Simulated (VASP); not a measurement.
Here is a VASP 6.6.1 calculation.

Contents of POSCAR:

```
Sc3SiSn
1.0
    4.7330870000      0.0000000000      0.0000000000
    0.0000000000      4.7330870000      0.0000000000
    0.0000000000      0.0000000000      4.7330870000
Sc Sn Si
3 1 1
Direct
    0.0000000000      0.5000000000      0.5000000000
    0.5000000000      0.0000000000      0.5000000000
    0.5000000000      0.5000000000      0.0000000000
    0.0000000000      0.0000000000      0.0000000000
    0.5000000000      0.5000000000      0.5000000000
```

INCAR.step1

```
ALGO     = Normal         # electronic algorithm
EDIFF    = 1E-5           # SCF threshold, eV
ENCUT    = 550            # plane-wave cutoff, eV
GGA      = PE             # functional
GGA_COMPAT= False        
ISMEAR   = -1             # smearing method
LASPH    = True           # aspherical terms in the spheres
LCHARG   = False          # write CHGCAR
LREAL    = False          # projectors in reciprocal space
LWAVE    = True           # write WAVECAR
NBANDS   = 34             # bands
NELM     = 120            # most SCF steps
PREC     = Accurate       # precision mode
SIGMA    = 0.1            # smearing width, eV
```

INCAR.step2

```
ALGO     = Normal         # electronic algorithm
EDIFF    = 1E-6           # SCF threshold, eV
ENCUT    = 550            # plane-wave cutoff, eV
GGA_COMPAT= False        
ISIF     = 2              # what is computed and relaxed
ISMEAR   = -1             # smearing method
ISTART   = 1            
LASPH    = True           # aspherical terms in the spheres
LCHARG   = False          # write CHGCAR
LMIXTAU  = True         
LREAL    = False          # projectors in reciprocal space
LWAVE    = False          # write WAVECAR
METAGGA  = R2SCAN         # meta-GGA
NBANDS   = 34             # bands
NELM     = 120            # most SCF steps
PREC     = Accurate       # precision mode
SIGMA    = 0.1            # smearing width, eV
```

Contents of KPOINTS:

```
k-points
0
Gamma
  7 7 7
```

Potentials or basis: VASP PAW PBE potentials, release 64 (Sc_sv, Sn_d, Si).

Command:

```bash
$ cat potpaw_PBE.64/Sc_sv/POTCAR potpaw_PBE.64/Sn_d/POTCAR potpaw_PBE.64/Si/POTCAR > POTCAR
$ cp INCAR.step1 INCAR
$ mpirun -np 1 vasp_std > vasp.out
$ cp INCAR.step2 INCAR
$ mpirun -np 1 vasp_std > vasp.out
```

(1) What does it give for the band gap on the k mesh?

(2) Predict the pressure.

Results:

(1) zero (an odd number of electrons rules out a gap without spin polarisation).

(2) 12.5 GPa.

Caveat: the cell stands under pressure; the PAW data sets were made with another functional, which shifts forces and pressure a little; spin-orbit coupling is left out, which moves the levels of the heavy elements.

The r2SCAN single point behind this (5 atoms in its input) took 7.3 min of wall time on one MPI rank of Intel Xeon 8481C. The host was shared with other jobs, which can slow a run.
